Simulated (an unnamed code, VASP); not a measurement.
# One calculation of BP, two programs

```
B P
1.0
     0.00000    2.24538    2.24538
     2.24538    0.00000    2.24538
     2.24538    2.24538    0.00000
B P
1 1
Direct
  0.00000 0.00000 0.00000
  0.25000 0.25000 0.25000
```

Alike in both runs: functional LDA; k mesh 10 × 10 × 10; occupations gaussian, width 0.02 eV; no spin polarisation.

The unnamed code relaxed the structure, and its values are those at the end. VASP's run is a single point on that final structure, the one shown.

|  | VASP | unnamed code |
| --- | --- | --- |
| version | VASP 6.6.1 | unnamed code |
| potentials or method | VASP PAW LDA potentials, release 64 (B, P), cutoff 500 eV | scalar-relativistic, plane waves, PAW |
| valence electrons in the cell | 8 | 8 |

```tsv
	VASP	unnamed code	unnamed code less VASP
gap on the k mesh at the Fermi level (eV)	1.15	1.15	-0.001
least direct gap on the mesh (eV)	3.43	3.43	-0.003
pressure (GPa)	-0.1	0.0	+0.12
```

LDA's correlation is that of Perdew and Zunger in VASP and of Perdew and Wang (1992) in the unnamed code.

Run times:

- unnamed code: 2.9 s of wall time on 4 threads of an Intel Xeon at 2.7 GHz, started by `dft run input.yaml --threads 4 --pin off --max-ram 12288MiB --backend cpu --events-out ev --progress --plain --runs-dir out`.

Each run was timed once on a host shared with other jobs, which can slow it. The unnamed code's time covers its whole relaxation, of 5 steps. The unnamed code was a development build.
